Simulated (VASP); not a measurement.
# GaPH2 in VASP: a series of runs

Runs on GaPH2. Level: PBE+D3(BJ). Tasks: single point.

Program: VASP 6.6.1. These are calculated values, not measurements. Logs are shortened: lines on timing, memory, paths and dates and some standing lists are left out, and cuts for length are marked.

## 1. The cell of the first run

The cell holds a slab with vacuum, 4 atoms: a = 3.645 Å, b = 3.645 Å, c = 32.000 Å, α = 90.00°, β = 90.00°, γ = 120.00°.

## 2. Single point, PBE+D3(BJ)

INCAR reads:

```
  PREC = Accurate
  ENCUT = 400
  EDIFF = 1E-6
  ISMEAR = 0
  SIGMA = 0.02
  LREAL = False
  LASPH = True
  NELM = 120
  ALGO = Normal
  ISIF = 2
  LWAVE = False
  LCHARG = True
  LDIPOL = True
  IDIPOL = 3
  DIPOL = 0.5 0.5 0.501
  GGA = PE
  IVDW = 12
  LELF = True
  LVHAR = True
  LVACPOTAV = True
  NBANDS = 18
  GGA_COMPAT = False
  NELMDL = -8
```

KPOINTS reads:

```
Automatic mesh
0
Gamma
  9 9 1
```

POSCAR reads:

```
GaPH2
1.0
    3.6450000000      0.0000000000      0.0000000000
   -1.8225000000      3.1566625968      0.0000000000
    0.0000000000      0.0000000000     32.0000000000
Ga P H
1 1 2
Direct
    0.3333333333      0.6666666667      0.5128722822
    0.6666666667      0.3333333333      0.4871424616
    0.3333333333      0.6666666667      0.5640546116
    0.6666666667      0.3333333333      0.4403983616
```

Potentials or basis: VASP PAW PBE potentials, release 64 (Ga_d, P, H).

The run is started by

```console
cat potpaw_PBE.64/Ga_d/POTCAR potpaw_PBE.64/P/POTCAR potpaw_PBE.64/H/POTCAR > POTCAR
mpirun -np 1 vasp_std > vasp.out
```

OUTCAR:

```text
PREC = Accurate
   ENCUT = 400
   EDIFF = 1E-6
   ISMEAR = 0
   LREAL = False
   LASPH = True
   NELM = 120
   ISIF = 2
   GGA = PE
   IVDW = 12
   NELMDL = -8
 IVDW          = 12

 ion  position               nearest neighbor table
   1  0.333  0.667  0.513-   3 1.64   2 2.26   2 2.26   2 2.26
   2  0.667  0.333  0.487-   4 1.50   1 2.26   1 2.26   1 2.26
   3  0.333  0.667  0.564-   1 1.64
   4  0.667  0.333  0.440-   2 1.50

  LATTYP: Found a hexagonal cell.
 ALAT       =     3.6450000000
 C/A-ratio  =     8.7791495199

  Lattice vectors:

 A1 = (   3.6450000000,   0.0000000000,   0.0000000000)
 A2 = (  -1.8225000000,   3.1566625968,   0.0000000000)
 A3 = (   0.0000000000,   0.0000000000,  32.0000000000)

Analysis of symmetry for initial positions (statically):
=====================================================================
 Subroutine PRICEL returns:
 Original cell was already a primitive cell.

 Routine SETGRP: Setting up the symmetry group for a
 hexagonal supercell.

 Subroutine GETGRP returns: Found  6 space group operations
 (whereof  6 operations were pure point group operations)
 out of a pool of 24 trial point group operations.

The static configuration has the point symmetry C_3v.

Analysis of symmetry for dynamics (positions and initial velocities):
=====================================================================
 Subroutine PRICEL returns:
 Original cell was already a primitive cell.

 Routine SETGRP: Setting up the symmetry group for a
 hexagonal supercell.

 Subroutine GETGRP returns: Found  6 space group operations
 (whereof  6 operations were pure point group operations)
 out of a pool of 24 trial point group operations.

The dynamic configuration has the point symmetry C_3v.

 Subroutine INISYM returns: Found  6 space group operations
 (whereof  6 operations are pure point group operations),
 and found     1 'primitive' translations

----------------------------------------------------------------------------------------

                                     Primitive cell

  volume of cell :     368.1931

  direct lattice vectors                    reciprocal lattice vectors
     3.645000000  0.000000000  0.000000000     0.274348422  0.158395136  0.000000000
    -1.822500000  3.156662597  0.000000000     0.000000000  0.316790271  0.000000000
     0.000000000  0.000000000 32.000000000     0.000000000  0.000000000  0.031250000

  length of vectors
     3.645000000  3.645000000 32.000000000     0.316790271  0.316790271  0.031250000

  position of ions in fractional coordinates (direct lattice)
     0.333333333  0.666666667  0.512872282
     0.666666667  0.333333333  0.487142462
     0.333333333  0.666666667  0.564054612
     0.666666667  0.333333333  0.440398362

  ion indices of the primitive-cell ions
   primitive index   ion index
                 1           1
                 2           2
                 3           3
                 4           4

----------------------------------------------------------------------------------------

 KPOINTS: Automatic mesh

Automatic generation of k-mesh.
 Grid dimensions read from file:
 generate k-points for:    9    9    1

 Generating k-lattice:

  Cartesian coordinates                     Fractional coordinates (reciprocal lattice)
     0.030483158  0.017599460  0.000000000     0.111111111  0.000000000  0.000000000
     0.000000000  0.035198919  0.000000000     0.000000000  0.111111111  0.000000000
     0.000000000  0.000000000  0.031250000     0.000000000  0.000000000  1.000000000

  Length of vectors
     0.035198919  0.035198919  0.031250000

  Shift w.r.t. Gamma in fractional coordinates (k-lattice)
     0.000000000  0.000000000  0.000000000

 Subroutine IBZKPT returns following result:
 ===========================================

 Found     12 irreducible k-points:

 Following reciprocal coordinates:
            Coordinates               Weight
  0.000000  0.000000  0.000000      1.000000
  0.111111 -0.000000  0.000000      6.000000
  0.222222  0.000000  0.000000      6.000000
  0.333333 -0.000000  0.000000      6.000000
  0.444444  0.000000  0.000000      6.000000
  0.111111  0.111111  0.000000      6.000000
  0.222222  0.111111  0.000000     12.000000
  0.333333  0.111111  0.000000     12.000000
  0.444444  0.111111  0.000000      6.000000
  0.222222  0.222222  0.000000      6.000000
  0.333333  0.222222  0.000000     12.000000
  0.333333  0.333333  0.000000      2.000000
   k-points           NKPTS =     12   k-points in BZ     NKDIM =     12   number of bands    NBANDS=     18
   number of dos      NEDOS =    301   number of ions     NIONS =      4
   total plane-waves  NPLWV = 120960
   dimension x,y,z NGX =    24 NGY =   24 NGZ =  210
   dimension x,y,z NGXF=    48 NGYF=   48 NGZF=  420
   ions per type =               1   1   2
   NGX,Y,Z   is equivalent  to a cutoff of  10.95, 10.95, 10.91 a.u.
   NGXF,Y,Z  is equivalent  to a cutoff of  21.89, 21.89, 21.82 a.u.
 SYSTEM =  unknown system
   PREC   = accura    normal or accurate (medium, high low for compatibility)
   ISTART =      0    job   : 0-new  1-cont  2-samecut
   ICHARG =      2    charge: 1-file 2-atom 10-const
   ISPIN  =      1    spin polarized calculation?
   LNONCOLLINEAR =      F non collinear calculations
   LSORBIT =      F    spin-orbit coupling
   LASPH  =      T    aspherical Exc in radial PAW
   ENCUT  =  400.0 eV  29.40 Ry    5.42 a.u.   5.94  5.94 52.18*2*pi/ulx,y,z
   NELM   =    120;   NELMIN=  2; NELMDL= -8     # of ELM steps
   EDIFF  = 0.1E-05   stopping-criterion for ELM
   LREAL  =      F    real-space projection
   EDIFFG = 0.1E-04   stopping-criterion for IOM
   NSW    =      0    number of steps for IOM
   IBRION =     -1    ionic relax: 0-MD 1-quasi-New 2-CG
   NFREE  =      0    steps in history (QN), initial steepest desc. (CG)
   ISIF   =      2    stress and relaxation
   ISYM   =      2    0-nonsym 1-usesym 2-fastsym
   POTIM  = 0.5000    time-step for ionic-motion
   TEBEG  =    0.0;   TEEND  =   0.0 temperature during run
   PSTRESS=    0.0 pullay stress
   NELECT =      20.0000    total number of electrons
   NUPDOWN=      -1.0000    fix difference up-down
   EMIN   =  10.00;   EMAX   =-10.00  energy-range for DOS
   EFERMI =   0.00;   METHOD = LEGACY
   ISMEAR =     0;   SIGMA  =   0.02  broadening in eV -4-tet -1-fermi 0-gaus
   EFERMI_NEDOS =   21; number of points for ismear=-14 and -15
   IALGO  =     38    algorithm
   IMIX   =      4    mixing-type and parameters
     AMIX     =   0.40;   BMIX     =  1.00
     AMIX_MAG =   1.60;   BMIX_MAG =  1.00
  volume/ion in A,a.u.               =      92.05       621.17
  Fermi-wavevector in a.u.,A,eV,Ry     =   0.620002  1.171633  5.230110  0.384402
  Thomas-Fermi vector in A             =   1.678999
   LORBIT       =      0    0 simple, 1 ext, 2 COOP (PROOUT), +10 PAW based schemes
   GGA     = PE    functional components
   LHFCALC =     F    Hartree Fock is set to
   AEXX    =    0.0000 exact exchange contribution
   IVDW    =    12    specifies the selected vdW correction
   LEPSILON=     F    determine dielectric tensor
   LRPA    =     F    only Hartree local field effects (RPA)
 non-spin polarized calculation
 Gauss-broadening in eV      SIGMA  =   0.02
  energy-cutoff  :      400.00
  volume of cell :      368.19
 maximum number of plane-waves:      6744
 NGX is ok and might be reduce to    24
   NGX = 11   NGY = 11   NGZ =105

 dipolmoment           0.000000      0.000000     -0.000007 electrons x Angstroem

 number of electron      19.9999992 magnetization

 dipolmoment           0.000000      0.000000      0.117329 electrons x Angstroem

 Free energy of the ion-electron system (eV)
  ---------------------------------------------------
  ext. energy  EPLUGINS =         0.00000000
  ---------------------------------------------------
  free energy    TOTEN  =       -15.07245162 eV

  energy without entropy =      -15.07245162  energy(sigma->0) =      -15.07245162

 E-fermi :  -3.7631     XC(G=0):  -1.7230

 val. band max:       -3.8814788861   @ k =   0.0000   0.0000   0.0000
 cond. band min:      -1.0387608306   @ k =   0.0000   0.0000   0.0000
 fundamental gap:      2.8427180555
 Fermi energy:        -3.7630635662

 k-point     1 :       0.0000    0.0000    0.0000
  band No.  band energies     occupation
      1     -18.0022      2.00000
      2     -18.0022      2.00000
      3     -17.9837      2.00000
      4     -17.8083      2.00000
      5     -17.8083      2.00000
      6     -16.1100      2.00000
[... 10 lines left out ...]
     17       1.4567      0.00000
     18       1.8311      0.00000

 k-point     2 :       0.1111   -0.0000    0.0000
  band No.  band energies     occupation
      1     -18.0415      2.00000
      2     -17.9937      2.00000
      3     -17.9474      2.00000
      4     -17.8151      2.00000
      5     -17.8088      2.00000
      6     -15.9583      2.00000
[... 10 lines left out ...]
     17       1.9426      0.00000
     18       2.0290      0.00000

 k-point     3 :       0.2222    0.0000    0.0000
  band No.  band energies     occupation
      1     -18.0882      2.00000
      2     -17.9722      2.00000
      3     -17.9089      2.00000
      4     -17.8296      2.00000
      5     -17.8099      2.00000
      6     -15.5250      2.00000
[... 10 lines left out ...]
     17       2.6264      0.00000
     18       2.8888      0.00000

 k-point     4 :       0.3333   -0.0000    0.0000
  band No.  band energies     occupation
      1     -18.1270      2.00000
      2     -17.9482      2.00000
      3     -17.8815      2.00000
      4     -17.8420      2.00000
      5     -17.8102      2.00000
      6     -14.8931      2.00000
[... 123 lines left out ...]
      4     -17.8436      2.00000
      5     -17.8159      2.00000
      6     -14.5587      2.00000
[... 10 lines left out ...]
     17       2.9987      0.00000
     18       3.3884      0.00000

 k-point    11 :       0.3333    0.2222    0.0000
  band No.  band energies     occupation
      1     -18.1420      2.00000
      2     -17.9401      2.00000
      3     -17.8617      2.00000
      4     -17.8433      2.00000
      5     -17.8214      2.00000
      6     -14.0634      2.00000
[... 10 lines left out ...]
     17       4.0233      0.00000
     18       4.5034      0.00000

 k-point    12 :       0.3333    0.3333    0.0000
  band No.  band energies     occupation
      1     -18.1420      2.00000
      2     -17.9397      2.00000
      3     -17.8581      2.00000
      4     -17.8373      2.00000
      5     -17.8312      2.00000
      6     -13.8723      2.00000
[... 10 lines left out ...]
     17       4.6725      0.00000
     18       5.1371      0.00000

------------------------ aborting loop because EDIFF is reached ----------------------------------------

 Edisp (eV)   -0.40939

 E8    (eV) :    -0.1685

  FORCE on cell =-STRESS in cart. coord.  units (eV):
  Direction    XX          YY          ZZ          XY          YZ          ZX
  --------------------------------------------------------------------------------------
  -------------------------------------------------------------------------------------
  Total       3.73078     3.73078    -3.34786     0.00000     0.00000     0.00000
  in kB      16.23433    16.23433   -14.56809     0.00000     0.00000     0.00000
  external pressure =        5.97 kB  Pullay stress =        0.00 kB

 VOLUME and BASIS-vectors are now :
 -----------------------------------------------------------------------------
  energy-cutoff  :      400.00
  volume of cell :      368.19
      direct lattice vectors                 reciprocal lattice vectors
     3.645000000  0.000000000  0.000000000     0.274348422  0.158395136  0.000000000
    -1.822500000  3.156662597  0.000000000     0.000000000  0.316790271  0.000000000
     0.000000000  0.000000000 32.000000000     0.000000000  0.000000000  0.031250000

 POSITION                                       TOTAL-FORCE (eV/Angst)
 -----------------------------------------------------------------------------------
     -0.00000      2.10444     16.41191         0.000000      0.000000      1.477563
      1.82250      1.05222     15.58856        -0.000000     -0.000000     -1.742073
     -0.00000      2.10444     18.04975        -0.000000      0.000000     -1.015399
      1.82250      1.05222     14.09275        -0.000000      0.000000      1.279908
 -----------------------------------------------------------------------------------
    total drift:                               -0.000000     -0.000001      0.001998

  FREE ENERGIE OF THE ION-ELECTRON SYSTEM (eV)
  ---------------------------------------------------
  free  energy   TOTEN  =       -15.4818414039 eV

  energy  without entropy=      -15.4818414039  energy(sigma->0) =      -15.48184140

 vacuum level on the upper side and lower side of the slab         2.044         0.200
```

Wall time 58 s (1 thread of Intel Xeon 6975P-C (Granite Rapids), shared host); peak memory 0.37 GiB.

What came out:

| Property | Result |
| --- | --- |
| Free energy | -15.4818 eV |
| Largest force | 1.742 eV/Å |
| Band gap on the k mesh | 2.84 eV |
| Dispersion energy per atom | -0.102 eV |

Forces in eV/Å, atoms in the order of the input:
```
Ga   0.000  0.000  1.478
P    0.000  0.000 -1.742
H    0.000  0.000 -1.015
H    0.000  0.000  1.280
```

Levels at points of the mesh, in eV from the valence-band top:
```csv
k point,band 8,band 9,band 10,band 11,band 12,band 13
"(0.00, 0.00, 0.00)",-2.50,0.00,0.00,2.84,3.26,4.16
```

## 3. Single point, PBE+D3(BJ)

This run uses another cell than the first one.

INCAR reads:

```
PREC = Accurate
ENCUT = 400
EDIFF = 1E-6
ISMEAR = 0
SIGMA = 0.02
LREAL = False
LASPH = True
NELM = 120
ALGO = Normal
ISIF = 2
LWAVE = False
LCHARG = True
LDIPOL = True
IDIPOL = 3
DIPOL = 0.5 0.5 0.501
GGA = PE
IVDW = 12
LELF = True
LVHAR = True
LVACPOTAV = True
NBANDS = 18
GGA_COMPAT = False
NELMDL = -8
```

KPOINTS reads:

```
regular mesh
0
Gamma
  9 9 1
```

POSCAR reads:

```
GaPH2
1.0
    3.7230000000      0.0000000000      0.0000000000
   -1.8615000000      3.2242125783      0.0000000000
    0.0000000000      0.0000000000     32.0000000000
Ga P H
1 1 2
Direct
    0.3333333333      0.6666666667      0.5115566911
    0.6666666667      0.3333333333      0.4890065223
    0.3333333333      0.6666666667      0.5564139866
    0.6666666667      0.3333333333      0.4480389866
```

Potentials or basis: VASP PAW PBE potentials, release 64 (Ga_d, P, H).

The run is started by

```console
cat potpaw_PBE.64/Ga_d/POTCAR potpaw_PBE.64/P/POTCAR potpaw_PBE.64/H/POTCAR > POTCAR
mpirun -np 1 vasp_std > vasp.out
```

Run time: 70 s. Hardware: 1 thread of Intel Xeon 6975P-C (Granite Rapids), shared host; peak memory 0.37 GiB.

It converged, with:

| Property | Result |
| --- | --- |
| Free energy | -15.3777 eV |
| Largest force | 2.927 eV/Å |
| Band gap on the k mesh | 2.81 eV |
| Dispersion energy per atom | -0.100 eV |

Forces on the atoms (eV/Å):
```
Ga   0.000  0.000 -1.013
P    0.000  0.000  1.744
H    0.000  0.000  2.196
H    0.000  0.000 -2.927
```

Levels at points of the mesh, in eV from the valence-band top:
```
           k point  band 8  band 9  band 10  band 11  band 12  band 13
(0.00, 0.00, 0.00)   -2.05    0.00     0.00     2.81     3.79     4.54
```

(Continued in part 2 of 2.)
